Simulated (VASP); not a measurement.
# Al30GaO48 (a cell with a defect) in VASP: settings compared, part 2 of 2

VASP 6.6.1. The steps go on from the part before.

### Step 3. Single point, PBE

Contents of INCAR:

```
PREC = Accurate
ENCUT = 520
EDIFF = 1E-6
ISMEAR = -1
SIGMA = 0.01
LREAL = Auto
LASPH = T
NELM = 120
ALGO = Normal
ISIF = 2
LWAVE = F
LCHARG = F
GGA = PE
NBANDS = 240
NELECT = 394.0
GGA_COMPAT = F
```

Contents of KPOINTS:

```
Automatic mesh
0
Gamma
  1 1 1
  0.25 0.25 0.25
```

Contents of POSCAR:

```
Al30GaO48
1.0
    4.8078835200      2.7758328500      8.7484141900
   -4.8078835200      2.7758328500      8.7484141900
    0.0000000000     -5.5516656900      8.7484141900
Ga Al O
1 30 48
Direct
    0.3324428000      0.3327921600      0.3328337200
    0.0741982500      0.0745477600      0.0745879300
    0.1756594500      0.1760115700      0.1760475400
    0.3229898300      0.3267393500      0.8178608200
    0.4241808200      0.4266296500      0.9265221900
    0.0756586500      0.0733192600      0.5735139500
    0.1728224300      0.1745383000      0.6789745200
    0.3263889700      0.8178248100      0.3233787400
    0.4262787500      0.9264829400      0.4245721200
    0.0729661800      0.5734772900      0.0760477300
    0.1741886800      0.6789335300      0.1732133300
    0.3259700900      0.8242025400      0.8232410100
    0.4300938600      0.9239522500      0.9242319900
    0.0945174100      0.5653085600      0.5665787200
    0.1756814100      0.6718761300      0.6781847500
    0.8174719500      0.3233387500      0.3267776700
    0.9261314400      0.4245332100      0.4266665500
    0.5731252500      0.0760105700      0.0733568100
    0.6785838800      0.1731750800      0.1745771800
    0.8228489300      0.3263223900      0.8242413200
    0.9238429300      0.4304440000      0.9239890800
    0.5661886100      0.0948681400      0.5653471200
    0.6777957100      0.1760327800      0.6719135800
    0.8238532100      0.8232015300      0.3263589100
    0.9236003000      0.9241927500      0.4304847500
    0.5649584100      0.5665424000      0.0949039200
    0.6715238200      0.6781454800      0.1760728600
    0.8236531300      0.8240032600      0.8240436300
    0.9255095200      0.9258612300      0.9258991700
    0.5732454800      0.5735968000      0.5736358300
    0.6774558700      0.6778090100      0.6778441100
    0.2221665500      0.0283057900      0.3742340200
    0.4775399900      0.1194807500      0.2760955200
    0.0279545600      0.3741962800      0.2225558700
    0.3738453000      0.2225177600      0.0283444800
    0.1191266700      0.2760564000      0.4779314200
    0.2757051700      0.4778909500      0.1195194000
    0.2201123600      0.0267222600      0.8774544400
    0.4705919200      0.1248318500      0.7808525200
    0.0267551100      0.3753187500      0.7226596100
    0.3677335700      0.2057145000      0.5423233200
    0.1231800500      0.2785562300      0.9734068400
    0.2630553400      0.4784076100      0.6401406700
    0.2053612300      0.5422837000      0.3681239600
    0.4780552700      0.6401030000      0.2634446300
    0.0263715600      0.8774146700      0.2205033700
    0.3749654900      0.7226223900      0.0271449400
    0.1244811500      0.7808143300      0.4709819300
    0.2782049600      0.9733691000      0.1235687600
    0.2203585800      0.5308772100      0.8783259500
    0.4723127800      0.6252205300      0.7780040500
    0.0290685000      0.8743138400      0.7227538300
    0.3753774800      0.7226365000      0.5279020400
    0.1237807700      0.7816453200      0.9709013600
    0.2758939700      0.9663298800      0.6272978600
    0.7222696700      0.0271069100      0.3753567700
    0.9730168700      0.1235303700      0.2785950600
    0.5419341900      0.3680856900      0.2057499100
    0.8770651400      0.2204645500      0.0267607600
    0.6397494000      0.2634072400      0.4784463200
    0.7804643200      0.4709436900      0.1248694400
    0.7223641000      0.0294195800      0.8743519600
    0.9705112600      0.1241331100      0.7816840200
    0.5275117900      0.3757285000      0.7226749500
    0.8779359300      0.2207103700      0.5309142200
    0.6269084200      0.2762437900      0.9663682400
    0.7776142600      0.4726647800      0.6252584200
    0.7222843100      0.5278631700      0.3757675900
    0.9659780500      0.6272594400      0.2762817300
    0.5305254200      0.8782874900      0.2207500700
    0.8739609100      0.7227168100      0.0294572500
    0.6248697500      0.7779662000      0.4727029400
    0.7812944600      0.9708630300      0.1241711400
    0.7203247300      0.5284624900      0.8770702400
    0.9656320200      0.6282276600      0.7829049700
    0.5281104200      0.8770327300      0.7207150600
    0.8766814700      0.7206766100      0.5285000300
    0.6278754500      0.7828670200      0.9660214500
    0.7825161500      0.9659828900      0.6282665100
```

Potentials or basis: VASP PAW PBE potentials, release 64 (Ga_d, Al, O).

Command:

```bash
$ cat potpaw_PBE.64/Ga_d/POTCAR potpaw_PBE.64/Al/POTCAR potpaw_PBE.64/O/POTCAR > POTCAR
$ mpirun -np 1 vasp_std > vasp.out
```

Run time: 11 min. Hardware: 1 thread of Oxide Virtual Turin-like, shared host; peak memory 0.96 GiB.

The run converged. Its results:

```
Free energy   : -560.4864 eV
Largest force : 0.046 eV/Å
```

Forces on the atoms (eV/Å):
```
Ga   0.000  0.000  0.004
Al   0.000  0.000 -0.007
Al   0.000  0.000 -0.001
Al   0.015  0.003 -0.005
Al   0.006  0.003  0.003
Al   0.002 -0.002 -0.005
Al  -0.003 -0.002  0.009
Al  -0.005 -0.015 -0.005
Al   0.000 -0.006  0.003
Al  -0.003  0.000 -0.005
Al  -0.001  0.004  0.009
Al  -0.002  0.000 -0.002
Al  -0.004  0.001  0.001
Al   0.005  0.005 -0.006
Al  -0.006  0.012  0.008
Al  -0.010  0.011 -0.005
Al  -0.006  0.003  0.003
Al   0.001  0.003 -0.005
Al   0.003 -0.001  0.009
Al   0.001 -0.002 -0.002
Al   0.001 -0.003  0.001
Al  -0.006  0.002 -0.006
Al  -0.007 -0.011  0.008
Al   0.001  0.002 -0.002
Al   0.002  0.003  0.001
Al   0.002 -0.006 -0.006
Al   0.013 -0.001  0.008
Al   0.000  0.000  0.000
Al   0.000  0.000  0.005
Al   0.000  0.000 -0.006
Al   0.000  0.000 -0.003
O    0.022  0.001 -0.002
O    0.038  0.017 -0.020
O   -0.010 -0.019 -0.002
O   -0.012  0.019 -0.002
O   -0.004 -0.041 -0.020
O   -0.034  0.024 -0.020
O    0.019 -0.004 -0.001
O    0.014  0.010  0.005
O   -0.011 -0.018 -0.001
O    0.019 -0.013  0.021
O    0.010 -0.015  0.001
O   -0.017 -0.007 -0.009
O   -0.021 -0.010  0.021
O    0.002  0.018 -0.009
O   -0.013 -0.014 -0.001
O   -0.010  0.019 -0.001
O    0.002 -0.017  0.005
O   -0.018 -0.001  0.001
O    0.013 -0.004  0.002
O    0.010  0.018  0.001
O   -0.009 -0.017  0.000
O   -0.016  0.018  0.003
O    0.010 -0.016 -0.004
O   -0.021 -0.001 -0.003
O    0.021  0.000 -0.001
O    0.008  0.016  0.001
O    0.002  0.023  0.021
O   -0.006  0.018 -0.001
O    0.015 -0.011 -0.009
O   -0.016  0.007  0.005
O    0.019  0.001  0.000
O    0.009  0.017 -0.004
O   -0.007 -0.023  0.003
O   -0.003  0.014  0.002
O    0.012 -0.018 -0.003
O   -0.021  0.000  0.001
O    0.023  0.005  0.003
O    0.009  0.019 -0.003
O   -0.010 -0.009  0.002
O   -0.010  0.016  0.000
O    0.011 -0.018  0.001
O   -0.019  0.000 -0.004
O    0.013 -0.006  0.005
O    0.011  0.022  0.001
O   -0.012 -0.008  0.005
O   -0.001  0.014  0.005
O    0.014 -0.020  0.001
O   -0.025 -0.002  0.001
```

Levels at points of the mesh, in eV from the Fermi level:
```
           k point  band 195  band 196  band 197  band 198  band 199  band 200
(0.25, 0.25, 0.25)     -0.62     -0.28     -0.26      5.01      6.33      6.90
```

Caveat: the k points lie up to 0.79 Å⁻¹ apart; the cell carries a net charge on a neutralising background, which shifts energy and pressure; the cell is charged against a uniform background, so pressure and absolute levels hang on convention.
